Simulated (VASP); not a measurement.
# TiO2 (I4_1/amd) in VASP: notebook

The runs below take TiO2 through single point, with PBE+U.

All numbers are computed with VASP 6.6.1; they aren't measurements. Logs are shortened: lines on timing, memory, paths and dates and some standing lists are left out, and cuts for length are marked.

### Step 1. The cell of the first run

It takes space group I4_1/amd (No. 141, tetragonal). Conventional cell: a = 3.754 Å, b = 3.754 Å, c = 9.256 Å, α = 90.00°, β = 90.00°, γ = 90.00°. Within 2.5 Å of Ti (site symmetry -4m2) lie 6 O at 1.90 to 1.92 Å. O (site symmetry 2mm) has 3 Ti at 1.90 to 1.92 Å and 2 O at 2.39 Å within 2.5 Å.

### Step 2. Single point, PBE+U

Contents of INCAR:

```
SYSTEM = TiO2
ALGO = Normal
EDIFF = 1E-6
ENCUT = 600
GGA = PE
GGA_COMPAT = .FALSE.
ISIF = 2
ISMEAR = 0
LASPH = .TRUE.
LCHARG = .FALSE.
LDAU = .TRUE.
LDAUJ = 0 0
LDAUL = 2 -1
LDAUPRINT = 1
LDAUTYPE = 2
LDAUU = 4 0
LMAXMIX = 4
LREAL = .FALSE.
LWAVE = .FALSE.
NBANDS = 33
NELM = 200
PREC = Accurate
SIGMA = 0.05
```

Contents of KPOINTS:

```
k-points
0
G
  8 8 8
  0 0 0
```

Contents of POSCAR:

```
TiO2
1.0
   -1.8770500000      1.8770500000      4.6280500000
    1.8770500000     -1.8770500000      4.6280500000
    1.8770500000      1.8770500000     -4.6280500000
Ti O
2 4
Direct
    0.0000000000      0.0000000000      0.0000000000
    0.7500000000      0.2500000000      0.5000000000
    0.2052682436      0.2052682436      0.0000000000
    0.9552682436      0.4552682436      0.5000000000
    0.5447317564      0.0447317564      0.5000000000
    0.7947317564      0.7947317564      0.0000000000
```

Potentials or basis: VASP PAW PBE potentials, release 64 (Ti_sv, O).

Run with:

```bash
cat potpaw_PBE.64/Ti_sv/POTCAR potpaw_PBE.64/O/POTCAR > POTCAR
mpirun -np 1 vasp_std > vasp.out
```

OUTCAR:

```text
SYSTEM = TiO2
   EDIFF = 1E-6
   ENCUT = 600
   GGA = PE
   ISIF = 2
   ISMEAR = 0
   LASPH = .TRUE.
   LREAL = .FALSE.
   NELM = 200
   PREC = Accurate

 ion  position               nearest neighbor table
   1  0.000  0.000  0.000-   3 1.90   6 1.90   4 1.92   5 1.92   5 1.92   4 1.92
   2  0.750  0.250  0.500-   4 1.90   5 1.90   6 1.92   3 1.92   6 1.92   3 1.92
   3  0.205  0.205  0.000-   1 1.90   2 1.92   2 1.92
   4  0.955  0.455  0.500-   2 1.90   1 1.92   1 1.92
   5  0.545  0.045  0.500-   2 1.90   1 1.92   1 1.92
   6  0.795  0.795  0.000-   1 1.90   2 1.92   2 1.92

  LATTYP: Found a body centered tetragonal cell.
 ALAT       =     3.7541000000
 C/A-ratio  =     2.4655976133

  Lattice vectors:

 A1 = (  -1.8770500000,   1.8770500000,   4.6280500000)
 A2 = (   1.8770500000,  -1.8770500000,   4.6280500000)
 A3 = (   1.8770500000,   1.8770500000,  -4.6280500000)

Analysis of symmetry for initial positions (statically):
=====================================================================
 Subroutine PRICEL returns:
 Original cell was already a primitive cell.

 Routine SETGRP: Setting up the symmetry group for a
 body centered tetragonal supercell.

 Subroutine GETGRP returns: Found 16 space group operations
 (whereof  8 operations were pure point group operations)
 out of a pool of 16 trial point group operations.

The static configuration has the point symmetry D_2d.
 The point group associated with its full space group is D_4h.

Analysis of symmetry for dynamics (positions and initial velocities):
=====================================================================
 Subroutine PRICEL returns:
 Original cell was already a primitive cell.

 Routine SETGRP: Setting up the symmetry group for a
 body centered tetragonal supercell.

 Subroutine GETGRP returns: Found 16 space group operations
 (whereof  8 operations were pure point group operations)
 out of a pool of 16 trial point group operations.

The dynamic configuration has the point symmetry D_2d.
 The point group associated with its full space group is D_4h.

 Subroutine INISYM returns: Found 16 space group operations
 (whereof  8 operations are pure point group operations),
 and found     1 'primitive' translations

----------------------------------------------------------------------------------------

                                     Primitive cell

  volume of cell :      65.2243

  direct lattice vectors                    reciprocal lattice vectors
    -1.877050000  1.877050000  4.628050000     0.000000000  0.266375430  0.108036862
     1.877050000 -1.877050000  4.628050000     0.266375430  0.000000000  0.108036862
     1.877050000  1.877050000 -4.628050000     0.266375430  0.266375430  0.000000000

  length of vectors
     5.335305072  5.335305072  5.335305072     0.287450575  0.287450575  0.376711745

  position of ions in fractional coordinates (direct lattice)
     0.000000000  0.000000000  0.000000000
     0.750000000  0.250000000  0.500000000
     0.205268244  0.205268244  0.000000000
     0.955268244  0.455268244  0.500000000
     0.544731756  0.044731756  0.500000000
     0.794731756  0.794731756  0.000000000

  ion indices of the primitive-cell ions
   primitive index   ion index
[... 108 lines left out ...]
   LHFCALC =     F    Hartree Fock is set to
   AEXX    =    0.0000 exact exchange contribution
   IVDW    =     0    specifies the selected vdW correction
   LEPSILON=     F    determine dielectric tensor
   LRPA    =     F    only Hartree local field effects (RPA)
 non-spin polarized calculation
 Gauss-broadening in eV      SIGMA  =   0.05
  energy-cutoff  :      600.00
  volume of cell :       65.22
 maximum number of plane-waves:      2205
 NGX is ok and might be reduce to    48

atom =   1  type =  1  l = 2

 onsite density matrix

spin component  1

  0.1005  0.0000  0.0000 -0.0000  0.0000
  0.0000  0.1101  0.0000  0.0000  0.0000
  0.0000  0.0000  0.2817  0.0000 -0.0000
 -0.0000  0.0000  0.0000  0.1101  0.0000
  0.0000  0.0000 -0.0000  0.0000  0.2536

spin component  2

  0.1005  0.0000  0.0000 -0.0000  0.0000
  0.0000  0.1101  0.0000  0.0000  0.0000
  0.0000  0.0000  0.2817  0.0000 -0.0000
 -0.0000  0.0000  0.0000  0.1101  0.0000
  0.0000  0.0000 -0.0000  0.0000  0.2536

 occupancies and eigenvectors

  o =  0.1005  v =  1.0000  0.0000  0.0000  0.0000  0.0000  0.0000  0.0000  0.0000  0.0000  0.0000      0.0000  0.0000  0.0000  0.0000  0.0000  0.0000  0.0000  0.0000  0.0000  0.0000
  o =  0.1005  v =  0.0000  0.0000  0.0000  0.0000  0.0000  1.0000  0.0000  0.0000  0.0000  0.0000      0.0000  0.0000  0.0000  0.0000  0.0000  0.0000  0.0000  0.0000  0.0000  0.0000
  o =  0.1101  v =  0.0000  0.0283 -0.0000  0.9996 -0.0000  0.0000  0.0000  0.0000  0.0000  0.0000      0.0000  0.0000  0.0000  0.0000  0.0000  0.0000  0.0000  0.0000  0.0000  0.0000
  o =  0.1101  v =  0.0000  0.0000  0.0000  0.0000  0.0000  0.0000  0.0283 -0.0000  0.9996 -0.0000      0.0000  0.0000  0.0000  0.0000  0.0000  0.0000  0.0000  0.0000  0.0000  0.0000
  o =  0.1101  v =  0.0000 -0.9996  0.0000  0.0283  0.0000  0.0000  0.0000  0.0000  0.0000  0.0000      0.0000  0.0000  0.0000  0.0000  0.0000  0.0000  0.0000  0.0000  0.0000  0.0000
  o =  0.1101  v =  0.0000  0.0000  0.0000  0.0000  0.0000  0.0000 -0.9996  0.0000  0.0283  0.0000      0.0000  0.0000  0.0000  0.0000  0.0000  0.0000  0.0000  0.0000  0.0000  0.0000
  o =  0.2536  v =  0.0000  0.0000  0.0000 -0.0000 -1.0000  0.0000  0.0000  0.0000  0.0000  0.0000      0.0000  0.0000  0.0000  0.0000  0.0000  0.0000  0.0000  0.0000  0.0000  0.0000
  o =  0.2536  v =  0.0000  0.0000  0.0000  0.0000  0.0000  0.0000  0.0000  0.0000 -0.0000 -1.0000      0.0000  0.0000  0.0000  0.0000  0.0000  0.0000  0.0000  0.0000  0.0000  0.0000
  o =  0.2817  v =  0.0000  0.0000  1.0000 -0.0000 -0.0000  0.0000  0.0000  0.0000  0.0000  0.0000      0.0000  0.0000  0.0000  0.0000  0.0000  0.0000  0.0000  0.0000  0.0000  0.0000
  o =  0.2817  v =  0.0000  0.0000  0.0000  0.0000  0.0000  0.0000  0.0000  1.0000 -0.0000 -0.0000      0.0000  0.0000  0.0000  0.0000  0.0000  0.0000  0.0000  0.0000  0.0000  0.0000

atom =   2  type =  1  l = 2

 onsite density matrix

spin component  1

  0.1005  0.0000  0.0000 -0.0000 -0.0000
  0.0000  0.1101  0.0000  0.0000 -0.0000
  0.0000  0.0000  0.2817  0.0000 -0.0000
 -0.0000  0.0000  0.0000  0.1101  0.0000
 -0.0000 -0.0000 -0.0000  0.0000  0.2536

spin component  2

  0.1005  0.0000  0.0000 -0.0000 -0.0000
  0.0000  0.1101  0.0000  0.0000 -0.0000
  0.0000  0.0000  0.2817  0.0000 -0.0000
 -0.0000  0.0000  0.0000  0.1101  0.0000
 -0.0000 -0.0000 -0.0000  0.0000  0.2536

 occupancies and eigenvectors

  o =  0.1005  v =  1.0000  0.0000  0.0000  0.0000  0.0000  0.0000  0.0000  0.0000  0.0000  0.0000      0.0000  0.0000  0.0000  0.0000  0.0000  0.0000  0.0000  0.0000  0.0000  0.0000
  o =  0.1005  v =  0.0000  0.0000  0.0000  0.0000  0.0000  1.0000  0.0000  0.0000  0.0000  0.0000      0.0000  0.0000  0.0000  0.0000  0.0000  0.0000  0.0000  0.0000  0.0000  0.0000
  o =  0.1101  v =  0.0000 -0.3749 -0.0000  0.9271  0.0000  0.0000  0.0000  0.0000  0.0000  0.0000      0.0000  0.0000  0.0000  0.0000  0.0000  0.0000  0.0000  0.0000  0.0000  0.0000
  o =  0.1101  v =  0.0000  0.0000  0.0000  0.0000  0.0000  0.0000 -0.3749 -0.0000  0.9271  0.0000      0.0000  0.0000  0.0000  0.0000  0.0000  0.0000  0.0000  0.0000  0.0000  0.0000
  o =  0.1101  v =  0.0000  0.9271  0.0000  0.3749 -0.0000  0.0000  0.0000  0.0000  0.0000  0.0000      0.0000  0.0000  0.0000  0.0000  0.0000  0.0000  0.0000  0.0000  0.0000  0.0000
  o =  0.1101  v =  0.0000  0.0000  0.0000  0.0000  0.0000  0.0000  0.9271  0.0000  0.3749 -0.0000      0.0000  0.0000  0.0000  0.0000  0.0000  0.0000  0.0000  0.0000  0.0000  0.0000
  o =  0.2536  v =  0.0000  0.0000  0.0000 -0.0000  1.0000  0.0000  0.0000  0.0000  0.0000  0.0000      0.0000  0.0000  0.0000  0.0000  0.0000  0.0000  0.0000  0.0000  0.0000  0.0000
  o =  0.2536  v =  0.0000  0.0000  0.0000  0.0000  0.0000  0.0000  0.0000  0.0000 -0.0000  1.0000      0.0000  0.0000  0.0000  0.0000  0.0000  0.0000  0.0000  0.0000  0.0000  0.0000
  o =  0.2817  v =  0.0000  0.0000  0.0000  0.0000  0.0000  0.0000 -0.0000  1.0000  0.0000 -0.0000      0.0000  0.0000  0.0000  0.0000  0.0000  0.0000  0.0000  0.0000  0.0000  0.0000
  o =  0.2817  v =  0.0000 -0.0000  1.0000  0.0000 -0.0000  0.0000  0.0000  0.0000  0.0000  0.0000      0.0000  0.0000  0.0000  0.0000  0.0000  0.0000  0.0000  0.0000  0.0000  0.0000

 number of electron      48.0000000 magnetization

 Free energy of the ion-electron system (eV)
  ---------------------------------------------------
  ext. energy  EPLUGINS =         0.00000000
  ---------------------------------------------------
  free energy    TOTEN  =       -47.86559242 eV

  energy without entropy =      -47.86559242  energy(sigma->0) =      -47.86559242

 E-fermi :   4.2403     XC(G=0): -10.9555

 val. band max:        3.9054549373   @ k =   0.5000   0.5000   0.5000
 cond. band min:       6.8431999893   @ k =   0.0000   0.0000   0.0000
 fundamental gap:      2.9377450520
 Fermi energy:         4.2403315192

 k-point     1 :       0.0000    0.0000    0.0000
  band No.  band energies     occupation
      1     -53.0884      2.00000
      2     -53.0108      2.00000
      3     -29.6092      2.00000
      4     -29.2980      2.00000
      5     -29.2980      2.00000
      6     -29.2079      2.00000
[... 853 lines left out ...]
     32      11.2660      0.00000
     33      11.6813      0.00000

 [... further k-points ...]

------------------------ aborting loop because EDIFF is reached ----------------------------------------

  FORCE on cell =-STRESS in cart. coord.  units (eV):
  Direction    XX          YY          ZZ          XY          YZ          ZX
  --------------------------------------------------------------------------------------
  -------------------------------------------------------------------------------------
  Total        9.1766835      9.1766835     15.5733439      0.0000000      0.0000000      0.0000000
  in kB      225.4169763    225.4169763    382.5451855      0.0000000      0.0000000      0.0000000
  external PRESSURE =     277.7930460 kB  Pullay stress =       0.0000000 kB

 VOLUME and BASIS-vectors are now :
 -----------------------------------------------------------------------------
  energy-cutoff  :      600.00
  volume of cell :       65.22
      direct lattice vectors                 reciprocal lattice vectors
    -1.877050000  1.877050000  4.628050000     0.000000000  0.266375430  0.108036862
     1.877050000 -1.877050000  4.628050000     0.266375430  0.000000000  0.108036862
     1.877050000  1.877050000 -4.628050000     0.266375430  0.266375430  0.000000000

 POSITION                                       TOTAL-FORCE (eV/Angst)
 -----------------------------------------------------------------------------------
      0.00000      0.00000      0.00000        -0.000000     -0.000000      0.000000
      0.00000      1.87705      2.31402        -0.000000     -0.000000      0.000000
      0.00000      0.00000      1.89998         0.000000     -0.000000      1.499526
      0.00000      1.87705      4.21401        -0.000000      0.000000      1.499526
      0.00000      1.87705      0.41404        -0.000000      0.000000     -1.499526
      0.00000      0.00000      7.35612         0.000000     -0.000000     -1.499526
 -----------------------------------------------------------------------------------
    total drift:                                0.000000      0.000000     -0.000000

  FREE ENERGIE OF THE ION-ELECTRON SYSTEM (eV)
  ---------------------------------------------------
  free  energy   TOTEN  =       -47.8655924203 eV

  energy  without entropy=      -47.8655924203  energy(sigma->0) =      -47.86559242
```

Run time: 6.4 min. Hardware: 1 thread of Oxide Virtual Turin-like, shared host; peak memory 0.35 GiB.

What came out:

```
Free energy            : -47.8656 eV
Pressure               : 27.8 GPa
Largest force          : 1.500 eV/Å
Band gap on the k mesh : 2.94 eV (least direct gap 3.17 eV)
```

Forces on the atoms (eV/Å):
```
Ti   0.000  0.000  0.000
Ti   0.000  0.000  0.000
O    0.000  0.000  1.500
O    0.000  0.000  1.500
O    0.000  0.000 -1.500
O    0.000  0.000 -1.500
```

Levels at points of the mesh, in eV from the valence-band top:
```csv
k point,band 21,band 22,band 23,band 24,band 25,band 26,band 27,band 28
"(0.00, 0.00, 0.00)",-0.51,-0.51,-0.41,-0.41,2.94,3.86,4.97,4.97
"(0.50, 0.00, 0.00)",-1.87,-0.91,-0.61,-0.53,4.09,4.41,4.47,4.59
"(0.50, 0.50, 0.00)",-1.90,-1.90,-0.02,-0.02,4.27,4.27,4.71,4.71
"(0.50, 0.50, 0.50)",-1.10,-1.10,0.00,0.00,3.38,3.38,4.79,4.79
```

Eigenvalues of the final occupation matrices:
```csv
site,spin,trace,eigenvalues
site 1 d,1,0.86,0.10 0.11 0.11 0.25 0.28
site 1 d,2,0.86,0.10 0.11 0.11 0.25 0.28
site 2 d,1,0.86,0.10 0.11 0.11 0.25 0.28
site 2 d,2,0.86,0.10 0.11 0.11 0.25 0.28
```

Caveat: the stress differs along the axes, from 23 to 38 GPa; forces of over 1 eV/Å act on the atoms, so gaps and moduli don't describe the material at rest. A k mesh can miss the band edges.

### Step 3. Single point, PBE+U

This run uses another cell than the first one, of 10.93 Å³/atom.

Contents of INCAR:

```
SYSTEM = TiO2
PREC     = Accurate       ! precision mode
ENCUT    = 600            ! plane-wave cutoff, eV
EDIFF    = 1E-6           ! SCF threshold, eV
ISMEAR   = 0              ! smearing method
SIGMA    = 0.05           ! smearing width, eV
LREAL    = .FALSE.        ! projectors in reciprocal space
LASPH    = .TRUE.         ! aspherical terms in the spheres
NELM     = 200            ! most SCF steps
ALGO     = Normal         ! electronic algorithm
ISIF     = 2              ! what is computed and relaxed
LWAVE    = .FALSE.        ! write WAVECAR
LCHARG   = .FALSE.        ! write CHGCAR
LMAXMIX  = 4              ! l up to which the mixer works
LDAU     = .TRUE.         ! DFT+U
LDAUTYPE = 2            
LDAUL    = 2 -1           ! shell
LDAUU    = 4 0            ! U, eV
LDAUJ    = 0 0          
LDAUPRINT= 1            
GGA      = PE             ! functional
NBANDS   = 33             ! bands
GGA_COMPAT= .FALSE.
```

Contents of KPOINTS:

```
regular mesh
0
G
  8 8 8
  0 0 0
```

Changes to POSCAR since step 2:

```diff
@@ -2,5 +2,5 @@
 1.0
-   -1.8770500000      1.8770500000      4.6280500000
-    1.8770500000     -1.8770500000      4.6280500000
-    1.8770500000      1.8770500000     -4.6280500000
+   -1.9088507715      1.9088507715      4.4977000000
+    1.9088507715     -1.9088507715      4.4977000000
+    1.9088507715      1.9088507715     -4.4977000000
 Ti O
```

Potentials or basis: VASP PAW PBE potentials, release 64 (Ti_sv, O).

Run with:

```bash
cat potpaw_PBE.64/Ti_sv/POTCAR potpaw_PBE.64/O/POTCAR > POTCAR
mpirun -np 1 vasp_std > vasp.out
```

It took 3.7 min on 1 thread of Oxide Virtual Turin-like, shared host; peak memory 0.29 GiB.

Results (log left out):

```
Free energy            : -47.6052 eV
Pressure               : 29.1 GPa
Largest force          : 2.556 eV/Å
Band gap on the k mesh : 2.92 eV (least direct gap 3.17 eV)
```

Forces in eV/Å, atoms in the order of the input:
```
Ti   0.000  0.000  0.000
Ti   0.000  0.000  0.000
O    0.000  0.000  2.556
O    0.000  0.000  2.556
O    0.000  0.000 -2.556
O    0.000  0.000 -2.556
```

Stress tensor (GPa, compression positive):
```
16.96  0.00  0.00
 0.00 16.96  0.00
 0.00  0.00 53.43
```

Levels at points of the mesh, in eV from the valence-band top:
```
           k point  band 21  band 22  band 23  band 24  band 25  band 26  band 27  band 28
(0.00, 0.00, 0.00)    -0.42    -0.42    -0.36    -0.36     2.92     3.98     4.99     4.99
(0.50, 0.00, 0.00)    -1.71    -0.87    -0.52    -0.39     4.05     4.48     4.48     4.69
(0.50, 0.50, 0.00)    -1.74    -1.74    -0.01    -0.01     4.38     4.38     4.79     4.79
(0.50, 0.50, 0.50)    -1.01    -1.01    -0.03    -0.03     3.43     3.43     4.88     4.88
```

Eigenvalues of the final occupation matrices:
```csv
site,spin,trace,eigenvalues
site 1 d,1,0.86,0.09 0.11 0.11 0.24 0.31
site 1 d,2,0.86,0.09 0.11 0.11 0.24 0.31
site 2 d,1,0.86,0.09 0.11 0.11 0.24 0.31
site 2 d,2,0.86,0.09 0.11 0.11 0.24 0.31
```

Caveat: the stress differs along the axes, from 17 to 53 GPa; forces of over 1 eV/Å act on the atoms, so gaps and moduli don't describe the material at rest.
